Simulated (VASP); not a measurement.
# Be (P6_3/mmc) in VASP: a series of runs

The runs below take Be through single point, relaxation of cell and atoms, with LDA.

All numbers are computed with VASP 6.6.1; they aren't measurements. Logs are shortened: lines on timing, memory, paths and dates and some standing lists are left out, and cuts for length are marked.

## Step 1: The cell of the first run

Symmetry: P6_3/mmc, No. 194, hexagonal system. The conventional cell has a = 2.229 Å, b = 2.229 Å, c = 3.508 Å, α = 90.00°, β = 90.00°, γ = 120.00°. Within 2.9 Å of Be (site symmetry -6m2) lie 12 Be at 2.18 to 2.23 Å.

## Step 2: Single point, LDA

Contents of INCAR:

```
ALGO = Normal
EDIFF = 1E-6
ENCUT = 600
GGA_COMPAT = False
ISIF = 2
ISMEAR = -1
LASPH = True
LCHARG = False
LREAL = False
LWAVE = False
NBANDS = 9
NELM = 120
PREC = Accurate
SIGMA = 0.1
```

Contents of KPOINTS:

```
k-points
0
Gamma
  16 16 9
```

Contents of POSCAR:

```
Be
1.0
    2.2292595426      0.0000000000      0.0000000000
   -1.1146297713      1.9305953955      0.0000000000
    0.0000000000      0.0000000000      3.5079645475
Be
2
Direct
    0.3333333333      0.6666666667      0.2500000000
    0.6666666667      0.3333333333      0.7500000000
```

Potentials or basis: VASP PAW LDA potentials, release 64 (Be).

Run with:

```sh
cat potpaw_LDA.64/Be/POTCAR > POTCAR
mpirun -np 1 vasp_std > vasp.out
```

OUTCAR:

```text
EDIFF = 1E-6
   ENCUT = 600
   ISIF = 2
   ISMEAR = -1
   LASPH = True
   LREAL = False
   NELM = 120
   PREC = Accurate

 ion  position               nearest neighbor table
   1  0.333  0.667  0.250-   2 2.18   2 2.18   2 2.18   2 2.18   2 2.18   2 2.18
   2  0.667  0.333  0.750-   1 2.18   1 2.18   1 2.18   1 2.18   1 2.18   1 2.18

  LATTYP: Found a hexagonal cell.
 ALAT       =     2.2292595426
 C/A-ratio  =     1.5736007766

  Lattice vectors:

 A1 = (   2.2292595426,   0.0000000000,   0.0000000000)
 A2 = (  -1.1146297713,   1.9305953955,   0.0000000000)
 A3 = (   0.0000000000,   0.0000000000,   3.5079645475)

Analysis of symmetry for initial positions (statically):
=====================================================================
 Subroutine PRICEL returns:
 Original cell was already a primitive cell.

 Routine SETGRP: Setting up the symmetry group for a
 hexagonal supercell.

 Subroutine GETGRP returns: Found 24 space group operations
 (whereof 12 operations were pure point group operations)
 out of a pool of 24 trial point group operations.

The static configuration has the point symmetry D_3d.
 The point group associated with its full space group is D_6h.

Analysis of symmetry for dynamics (positions and initial velocities):
=====================================================================
 Subroutine PRICEL returns:
 Original cell was already a primitive cell.

 Routine SETGRP: Setting up the symmetry group for a
 hexagonal supercell.

 Subroutine GETGRP returns: Found 24 space group operations
 (whereof 12 operations were pure point group operations)
 out of a pool of 24 trial point group operations.

The dynamic configuration has the point symmetry D_3d.
 The point group associated with its full space group is D_6h.

 Subroutine INISYM returns: Found 24 space group operations
 (whereof 12 operations are pure point group operations),
 and found     1 'primitive' translations

----------------------------------------------------------------------------------------

                                     Primitive cell

  volume of cell :      15.0976

  direct lattice vectors                    reciprocal lattice vectors
     2.229259543  0.000000000  0.000000000     0.448579441  0.258987461  0.000000000
    -1.114629771  1.930595395  0.000000000     0.000000000  0.517974922  0.000000000
     0.000000000  0.000000000  3.507964547     0.000000000  0.000000000  0.285065595

  length of vectors
     2.229259543  2.229259543  3.507964547     0.517974922  0.517974922  0.285065595

  position of ions in fractional coordinates (direct lattice)
     0.333333333  0.666666667  0.250000000
     0.666666667  0.333333333  0.750000000

  ion indices of the primitive-cell ions
   primitive index   ion index
                 1           1
                 2           2

----------------------------------------------------------------------------------------

 KPOINTS: k-points

Automatic generation of k-mesh.
 Grid dimensions read from file:
 generate k-points for:   16   16    9

 Generating k-lattice:

  Cartesian coordinates                     Fractional coordinates (reciprocal lattice)
     0.028036215  0.016186716  0.000000000     0.062500000  0.000000000  0.000000000
     0.000000000  0.032373433  0.000000000     0.000000000  0.062500000  0.000000000
     0.000000000  0.000000000  0.031673955     0.000000000  0.000000000  0.111111111

  Length of vectors
     0.032373433  0.032373433  0.031673955

  Shift w.r.t. Gamma in fractional coordinates (k-lattice)
     0.000000000  0.000000000  0.000000000

 Subroutine IBZKPT returns following result:
 ===========================================

 Found    150 irreducible k-points:

 Following reciprocal coordinates:
            Coordinates               Weight
  0.000000  0.000000  0.000000      1.000000
  0.062500  0.000000  0.000000      6.000000
  0.125000  0.000000  0.000000      6.000000
  0.187500  0.000000  0.000000      6.000000
  0.250000  0.000000  0.000000      6.000000
  0.312500  0.000000  0.000000      6.000000
[... 16 lines left out ...]
  0.187500  0.187500  0.000000      6.000000
  0.250000  0.187500  0.000000     12.000000
 [... further k-points ...]
   k-points           NKPTS =    150   k-points in BZ     NKDIM =    150   number of bands    NBANDS=      9
   number of dos      NEDOS =    301   number of ions     NIONS =      2
   total plane-waves  NPLWV =   9072
   dimension x,y,z NGX =    18 NGY =   18 NGZ =   28
   dimension x,y,z NGXF=    36 NGYF=   36 NGZF=   56
   ions per type =               2
   NGX,Y,Z   is equivalent  to a cutoff of  13.42, 13.42, 13.27 a.u.
   NGXF,Y,Z  is equivalent  to a cutoff of  26.85, 26.85, 26.54 a.u.
 SYSTEM =  unknown system
   PREC   = accura    normal or accurate (medium, high low for compatibility)
   ISTART =      0    job   : 0-new  1-cont  2-samecut
   ICHARG =      2    charge: 1-file 2-atom 10-const
   ISPIN  =      1    spin polarized calculation?
   LNONCOLLINEAR =      F non collinear calculations
   LSORBIT =      F    spin-orbit coupling
   LASPH  =      T    aspherical Exc in radial PAW
   ENCUT  =  600.0 eV  44.10 Ry    6.64 a.u.   4.45  4.45  7.01*2*pi/ulx,y,z
   NELM   =    120;   NELMIN=  2; NELMDL= -5     # of ELM steps
   EDIFF  = 0.1E-05   stopping-criterion for ELM
   LREAL  =      F    real-space projection
   EDIFFG = 0.1E-04   stopping-criterion for IOM
   NSW    =      0    number of steps for IOM
   IBRION =     -1    ionic relax: 0-MD 1-quasi-New 2-CG
   NFREE  =      0    steps in history (QN), initial steepest desc. (CG)
   ISIF   =      2    stress and relaxation
   ISYM   =      2    0-nonsym 1-usesym 2-fastsym
   POTIM  = 0.5000    time-step for ionic-motion
   TEBEG  =    0.0;   TEEND  =   0.0 temperature during run
   PSTRESS=    0.0 pullay stress
   NELECT =       4.0000    total number of electrons
   NUPDOWN=      -1.0000    fix difference up-down
   EMIN   =  10.00;   EMAX   =-10.00  energy-range for DOS
   EFERMI =   0.00;   METHOD = LEGACY
   ISMEAR =    -1;   SIGMA  =   0.10  broadening in eV -4-tet -1-fermi 0-gaus
   EFERMI_NEDOS =   21; number of points for ismear=-14 and -15
   IALGO  =     38    algorithm
   IMIX   =      4    mixing-type and parameters
     AMIX     =   0.40;   BMIX     =  1.00
     AMIX_MAG =   1.60;   BMIX_MAG =  1.00
  volume/ion in A,a.u.               =       7.55        50.94
  Fermi-wavevector in a.u.,A,eV,Ry     =   1.051459  1.986970 15.042147  1.105567
  Thomas-Fermi vector in A             =   2.186503
   LORBIT       =      0    0 simple, 1 ext, 2 COOP (PROOUT), +10 PAW based schemes
   GGA     = CA    functional components
   LHFCALC =     F    Hartree Fock is set to
   AEXX    =    0.0000 exact exchange contribution
   IVDW    =     0    specifies the selected vdW correction
   LEPSILON=     F    determine dielectric tensor
   LRPA    =     F    only Hartree local field effects (RPA)
 non-spin polarized calculation
  energy-cutoff  :      600.00
  volume of cell :       15.10
 maximum number of plane-waves:       525
 NGX is ok and might be reduce to    18

 number of electron       4.0000000 magnetization

 Free energy of the ion-electron system (eV)
  ---------------------------------------------------
  ext. energy  EPLUGINS =         0.00000000
  ---------------------------------------------------
  free energy    TOTEN  =        -8.42551712 eV

  energy without entropy =       -8.42235946  energy(sigma->0) =       -8.42393829

 E-fermi :   7.0784     XC(G=0): -10.7744

 val. band max:        6.7819117985   @ k =   0.3125   0.1875   0.0000
 cond. band min:       7.0952701818   @ k =   0.3125   0.1250   0.0000
 fundamental gap:      0.3133583832
 Fermi energy:         7.0784126419

 k-point     1 :       0.0000    0.0000    0.0000
  band No.  band energies     occupation
      1      -4.3006      2.00000
      2       2.5489      2.00000
      3       8.5527      0.00000
      4      23.4535      0.00000
      5      23.4535      0.00000
      6      26.3847      0.00000
      7      26.3847      0.00000
      8      28.5065      0.00000
      9      35.1486      0.00000

 k-point     2 :       0.0625    0.0000    0.0000
  band No.  band energies     occupation
      1      -4.1885      2.00000
      2       2.7004      2.00000
      3       8.5755      0.00000
      4      22.5518      0.00000
      5      22.7642      0.00000
      6      26.4054      0.00000
      7      26.7287      0.00000
      8      28.2903      0.00000
      9      33.3244      0.00000

 k-point     3 :       0.1250    0.0000    0.0000
  band No.  band energies     occupation
      1      -3.8519      2.00000
      2       3.1543      2.00000
      3       8.6337      0.00000
      4      20.4211      0.00000
      5      21.4505      0.00000
      6      26.3484      0.00000
      7      26.9638      0.00000
      8      27.5120      0.00000
      9      30.8140      0.00000

 k-point     4 :       0.1875    0.0000    0.0000
  band No.  band energies     occupation
      1      -3.2902      2.00000
      2       3.9085      2.00000
      3       8.6799      0.00000
      4      17.9204      0.00000
      5      20.1143      0.00000
      6      25.8313      0.00000
      7      25.8872      0.00000
      8      26.6582      0.00000
      9      28.6124      0.00000

 k-point     5 :       0.2500    0.0000    0.0000
  band No.  band energies     occupation
      1      -2.5036      2.00000
      2       4.9586      2.00000
      3       8.5681      0.00000
      4      15.6516      0.00000
      5      18.9371      0.00000
      6      23.4382      0.00000
      7      24.1362      0.00000
      8      26.0549      0.00000
      9      27.7273      0.00000

 k-point     6 :       0.3125    0.0000    0.0000
  band No.  band energies     occupation
      1      -1.4959      2.00000
      2       6.2951      1.99921
      3       7.9759      0.00025
      4      14.1475      0.00000
      5      17.9864      0.00000
      6      20.6146      0.00000
      7      21.9507      0.00000
      8      25.4207      0.00000
      9      27.5974      0.00000
[... 169 lines left out ...]
 k-point    21 :       0.3750    0.1250    0.0000
  band No.  band energies     occupation
      1       1.4536      2.00000
      2       5.4577      2.00000
      3      10.0942      0.00000
      4      12.4892      0.00000
      5      14.5649      0.00000
      6      15.5857      0.00000
      7      20.6641      0.00000
      8      23.7970      0.00000
      9      26.0148      0.00000

 k-point    22 :       0.4375    0.1250    0.0000
  band No.  band energies     occupation
      1       2.4258      2.00000
      2       4.3547      2.00000
      3      11.2849      0.00000
      4      12.6813      0.00000
      5      14.1508      0.00000
      6      14.1933      0.00000
      7      20.3594      0.00000
      8      23.7021      0.00000
      9      25.8341      0.00000

 k-point    23 :       0.1875    0.1875    0.0000
  band No.  band energies     occupation
      1      -1.2549      2.00000
      2       6.5944      1.98431
      3       8.6403      0.00000
      4      12.8290      0.00000
      5      16.0541      0.00000
      6      21.4632      0.00000
      7      23.5421      0.00000
      8      24.1214      0.00000
      9      26.6250      0.00000

 k-point    24 :       0.2500    0.1875    0.0000
  band No.  band energies     occupation
      1      -0.1228      2.00000
      2       8.0559      0.00011
      3       8.1637      0.00004
      4      11.1305      0.00000
      5      15.1696      0.00000
      6      19.3487      0.00000
      7      22.4862      0.00000
      8      23.5455      0.00000
      9      24.7761      0.00000

 [... further k-points ...]

------------------------ aborting loop because EDIFF is reached ----------------------------------------

  FORCE on cell =-STRESS in cart. coord.  units (eV):
  Direction    XX          YY          ZZ          XY          YZ          ZX
  --------------------------------------------------------------------------------------
  -------------------------------------------------------------------------------------
  Total        0.0442170      0.0442170      0.0484573      0.0000000      0.0000000      0.0000000
  in kB        4.6923771      4.6923771      5.1423617      0.0000000      0.0000000      0.0000000
  external PRESSURE =       4.8423719 kB  Pullay stress =       0.0000000 kB

 VOLUME and BASIS-vectors are now :
 -----------------------------------------------------------------------------
  energy-cutoff  :      600.00
  volume of cell :       15.10
      direct lattice vectors                 reciprocal lattice vectors
     2.229259543  0.000000000  0.000000000     0.448579441  0.258987461  0.000000000
    -1.114629771  1.930595395  0.000000000     0.000000000  0.517974922  0.000000000
     0.000000000  0.000000000  3.507964547     0.000000000  0.000000000  0.285065595

 POSITION                                       TOTAL-FORCE (eV/Angst)
 -----------------------------------------------------------------------------------
     -0.00000      1.28706      0.87699         0.000000      0.000000      0.000000
      1.11463      0.64353      2.63097        -0.000000      0.000000      0.000000
 -----------------------------------------------------------------------------------
    total drift:                                0.000000     -0.000000      0.000000

  FREE ENERGIE OF THE ION-ELECTRON SYSTEM (eV)
  ---------------------------------------------------
  free  energy   TOTEN  =        -8.4255171174 eV

  energy  without entropy=       -8.4223594609  energy(sigma->0) =       -8.42393829
```

Wall time 15 s (1 thread of Intel Xeon (Emerald Rapids), shared host); peak memory 0.12 GiB.

What came out:

```yaml
Free_energy: -8.4255 eV
Pressure: 0.5 GPa
Band_gap_on_the_k_mesh: zero (bands 2 and 3 overlap by 1.59 eV)
```

## Step 3: Relaxation of cell and atoms, LDA

This run uses another cell than the first one, of 8.11 Å³/atom.

Contents of INCAR:

```
SYSTEM = Be
PREC = Accurate
ENCUT = 600
EDIFF = 1E-7
ISMEAR = -1
SIGMA = 0.1
LREAL = .False.
LASPH = .True.
NELM = 120
ALGO = Normal
ISIF = 3
LWAVE = .False.
LCHARG = .False.
GGA = CA
IBRION = 2
NSW = 80
EDIFFG = -0.01
GGA_COMPAT = .False.
NELMIN = 4
```

Contents of KPOINTS:

```
regular mesh
0
Gamma
  16 16 9
  0 0 0
```

Contents of POSCAR:

```
Be
1.0
    2.2865984029      0.0000000000      0.0000000000
   -1.1432992015      1.9802523052      0.0000000000
    0.0000000000      0.0000000000      3.5833000000
Be
2
Direct
    0.3333333333      0.6666666667      0.2500000000
    0.6666666667      0.3333333333      0.7500000000
```

Potentials or basis: VASP PAW LDA potentials, release 64 (Be).

Run with:

```sh
cat potpaw_LDA.64/Be/POTCAR > POTCAR
mpirun -np 1 vasp_std > vasp.out
```

Run time: 47 s. Hardware: 1 thread of Intel Xeon 8481C, shared host; peak memory 0.13 GiB.

The run converged. Its results:

```
Free energy                           : -8.4256 eV
Relaxed volume                        : 7.57 Å³/atom
Relaxed cell                          : a = 2.231 Å, b = 2.231 Å, c = 3.511 Å, α = 90.00°, β = 90.00°, γ = 120.00°
Space group after relaxing (to 0.1 Å) : P6_3/mmc (No. 194)
Energy gained by relaxing             : 14.0 meV/atom
Ionic steps                           : 6
Pressure after relaxing               : 0.2 GPa
Band gap on the k mesh                : zero (bands 2 and 3 overlap by 1.59 eV)
```

Step by step:
```csv
step,energy change (eV),largest force (eV/Å),pressure (GPa),volume (Å³)
1,0.0000,0.0000,-7.98,16.23
2,-0.0275,0.0000,-1.17,15.29
3,-0.0280,0.0000,-0.03,15.16
4,-0.0280,0.0000,0.15,15.14
5,-0.0281,0.0000,0.15,15.14
6,-0.0281,0.0000,0.15,15.14
```

Final structure:
```xyz
2
Lattice="2.2311 0.0000 0.0000 -1.1156 1.9322 0.0000 0.0000 0.0000 3.5108" Properties=species:S:1:pos:R:3 pbc="T T T"
Be    0.0000    1.2882    0.8777
Be    1.1156    0.6441    2.6331
```

Levels at points of the mesh, in eV from the Fermi level:
```csv
k point,band 1,band 2,band 3,band 4,band 5
"(0.00, 0.00, 0.00)",-11.37,-4.52,1.46,16.34,16.34
"(0.50, 0.00, 0.00)",-5.08,-3.05,3.75,6.74,7.13
```

LDA usually gives volumes a few per cent too small. Zero-point motion and thermal expansion aren't in these numbers.

## Step 4: Single point, LDA

Contents of INCAR:

```
  PREC = Accurate
  ENCUT = 600
  EDIFF = 1E-6
  ISMEAR = -1
  SIGMA = 0.1
  LREAL = F
  LASPH = T
  NELM = 120
  ALGO = Normal
  ISIF = 2
  LWAVE = F
  LCHARG = T
  LELF = T
  LVHAR = T
  NBANDS = 9
  GGA_COMPAT = F
```

Contents of KPOINTS:

```
Automatic mesh
0
Gamma
  16 16 9
```

Contents of POSCAR:

```
Be
1.0
    2.2295160349      0.0000000000      0.0000000000
   -1.1147580175      1.9308175244      0.0000000000
    0.0000000000      0.0000000000      3.5083258358
Be
2
Direct
    0.3333333333      0.6666666667      0.2500000000
    0.6666666667      0.3333333333      0.7500000000
```

Run with:

```sh
cat potpaw_LDA.64/Be/POTCAR > POTCAR
mpirun -np 1 vasp_std > vasp.out
```

Run time: 12 s. Hardware: 1 thread of Intel Xeon (Emerald Rapids), shared host; peak memory 0.13 GiB.

Results (log left out):

```yaml
Free_energy: -8.4255 eV
Pressure: 0.4 GPa
Band_gap_on_the_k_mesh: zero (bands 2 and 3 overlap by 1.59 eV)
```

Levels at points of the mesh, in eV from the Fermi level:
```csv
k point,band 1,band 2,band 3,band 4,band 5
"(0.00, 0.00, 0.00)",-11.38,-4.53,1.47,16.37,16.37
"(0.50, 0.00, 0.00)",-5.08,-3.05,3.76,6.75,7.15
```

## Step 5: Relaxation of cell and atoms, LDA

This run uses another cell than the first one, of 8.11 Å³/atom.

Contents of INCAR:

```
SYSTEM = Be
PREC = Accurate
ENCUT = 600
EDIFF = 1E-7
ISMEAR = -1
SIGMA = 0.1
LREAL = .False.
LASPH = .True.
NELM = 120
ALGO = Normal
ISIF = 3
LWAVE = .False.
LCHARG = .False.
IBRION = 2
NSW = 80
EDIFFG = -0.01
GGA_COMPAT = .False.
NELMIN = 4
```

Contents of KPOINTS:

```
regular mesh
0
Gamma
  16 16 9
  0 0 0
```

Contents of POSCAR:

```
Be
1.0
    2.2865984029      0.0000000000      0.0000000000
   -1.1432992015      1.9802523052      0.0000000000
    0.0000000000      0.0000000000      3.5833000000
Be
2
Direct
    0.3333333333      0.6666666667      0.2500000000
    0.6666666667      0.3333333333      0.7500000000
```

Run with:

```sh
cat potpaw_LDA.64/Be/POTCAR > POTCAR
mpirun -np 1 vasp_std > vasp.out
```

Run time: 28 s. Hardware: 1 thread of Intel Xeon (Emerald Rapids), shared host; peak memory 0.13 GiB.

It converged, with:

```yaml
Free_energy: -8.4256 eV
Relaxed_volume: 7.57 Å³/atom
Relaxed_cell: a = 2.231 Å, b = 2.231 Å, c = 3.511 Å, α = 90.00°, β = 90.00°, γ = 120.00°
Space_group_after_relaxing_to_0.1_Å: P6_3/mmc (No. 194)
Energy_gained_by_relaxing: 14.0 meV/atom
Ionic_steps: 6
Pressure_after_relaxing: 0.2 GPa
Band_gap_on_the_k_mesh: zero (bands 2 and 3 overlap by 1.59 eV)
```

Step by step:
```
step  energy change (eV)  largest force (eV/Å)  pressure (GPa)  volume (Å³)
   1              0.0000                0.0000           -7.98        16.23
   2             -0.0275                0.0000           -1.17        15.29
   3             -0.0280                0.0000           -0.03        15.16
   4             -0.0280                0.0000            0.15        15.14
   5             -0.0281                0.0000            0.15        15.14
   6             -0.0281                0.0000            0.15        15.14
```

Final structure:
```xyz
2
Lattice="2.2311 0.0000 0.0000 -1.1156 1.9322 0.0000 0.0000 0.0000 3.5108" Properties=species:S:1:pos:R:3 pbc="T T T"
Be    0.0000    1.2882    0.8777
Be    1.1156    0.6441    2.6331
```

Levels at points of the mesh, in eV from the Fermi level:
| k point | band 1 | band 2 | band 3 | band 4 | band 5 | band 6 |
| --- | --- | --- | --- | --- | --- | --- |
| (0.00, 0.00, 0.00) | -11.37 | -4.52 | 1.46 | 16.34 | 16.34 | 19.27 |
| (0.50, 0.00, 0.00) | -5.08 | -3.05 | 3.75 | 6.74 | 7.13 | 9.63 |

LDA usually gives volumes a few per cent too small. Zero-point motion and thermal expansion aren't in these numbers.

[end of part 1 of 2]

The gap in the log of VASP goes by the Fermi energy; the results here count the filled bands.